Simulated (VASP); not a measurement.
Wanted: the native input for a VASP 6.6.1 run.

```yaml
Task: electric field gradients
Functional: PBE
Potentials_or_basis: VASP PAW PBE potentials, release 64 (Si, O)
Cutoff: 520 eV
k_mesh: 3 × 3 × 3
Occupations: fermi-dirac, width 0.02 eV
Spin: no spin polarisation
Dipole_correction: no
Further_INCAR_settings: ALGO = Normal; EDIFF = 1e-08; NBANDS = 120
```

The structure of SiO2 lies in POSCAR:

```
SiO2
1.0
    0.0000000000      9.5942170300      7.4806451900
    4.6235613300      0.0000000000      7.4806451900
    4.6235613300      9.5942170300      0.0000000000
Si O
12 24
Direct
    0.8698788400      0.8582720600      0.4875005200
    0.8582720600      0.8698788400      0.7843485800
    0.5124994800      0.2156514200      0.1301211600
    0.2156514200      0.5124994800      0.1417279400
    0.0103093900      0.3091544500      0.3513044800
    0.3091544500      0.0103093900      0.3292316800
    0.6486955200      0.6707683200      0.9896906100
    0.6707683200      0.6486955200      0.6908455500
    0.4138720700      0.5863624700      0.7502977400
    0.5863624700      0.4138720700      0.2494677200
    0.2497022600      0.7505322800      0.5861279300
    0.7505322800      0.2497022600      0.4136375300
    0.3962561200      0.3962561200      0.1037438800
    0.8962561200      0.8962561200      0.6037438800
    0.1404649200      0.3818806800      0.1854725700
    0.3818806800      0.1404649200      0.2921818300
    0.8145274300      0.7078181700      0.8595350800
    0.7078181700      0.8145274300      0.6181193200
    0.5041874200      0.6880661000      0.7273355100
    0.6880661000      0.5041874200      0.0804109700
    0.2726644900      0.9195890300      0.4958125800
    0.9195890300      0.2726644900      0.3119339000
    0.8094421300      0.0389789200      0.4208891100
    0.0389789200      0.8094421300      0.7306898400
    0.5791108900      0.2693101600      0.1905578700
    0.2693101600      0.5791108900      0.9610210800
    0.6246185400      0.6246185400      0.8753814600
    0.1246185400      0.1246185400      0.3753814600
    0.8535009600      0.4596241200      0.5403758800
    0.4596241200      0.8535009600      0.1464990400
    0.3063598100      0.7040539100      0.6936401900
    0.7040539100      0.3063598100      0.2959460900
    0.0599589000      0.6877702700      0.3122297300
    0.6877702700      0.0599589000      0.9400411000
    0.5730532400      0.3797725800      0.6202274200
    0.3797725800      0.5730532400      0.4269467600
```

These files were run (other wordings do the same):

INCAR

```
PREC     = Accurate       # precision mode
ENCUT    = 520            # plane-wave cutoff, eV
EDIFF    = 1E-8           # SCF threshold, eV
ISMEAR   = -1             # smearing method
SIGMA    = 0.02           # smearing width, eV
LREAL    = F              # projectors in reciprocal space
LASPH    = T              # aspherical terms in the spheres
NELM     = 120            # most SCF steps
ALGO     = Normal         # electronic algorithm
ISIF     = 2              # what is computed and relaxed
LWAVE    = F              # write WAVECAR
LCHARG   = F              # write CHGCAR
GGA      = PE             # functional
LEFG     = T            
NBANDS   = 120            # bands
GGA_COMPAT= F
```

KPOINTS

```
regular mesh
0
Gamma
  3 3 3
```

Potentials or basis: VASP PAW PBE potentials, release 64 (Si, O).

Launch:

```console
$ cat potpaw_PBE.64/Si/POTCAR potpaw_PBE.64/O/POTCAR > POTCAR
$ mpirun -np 1 vasp_std > vasp.out
```

It gave:

```json
{
  "Pressure": "3.6 GPa",
  "Largest force": "0.376 eV/Å",
  "Band gap on the k mesh": "5.69 eV (least direct gap 5.71 eV)",
  "Largest electric field gradient by atom": "Si +8.0, +10.0, +9.4 (each value once); O +90.4, +87.1, +87.3, +93.4, +85.8, +94.2, +97.8 (each value once) V/Å²"
}
```

Caveat: the cell stands under pressure; without QUAD_EFG the Cq values of the log hold for a quadrupole moment of 1 mb, not for the nuclei.

Wall time 65 min on 1 thread of Intel Xeon 8259CL (shared host), peak memory 1.2 GiB.
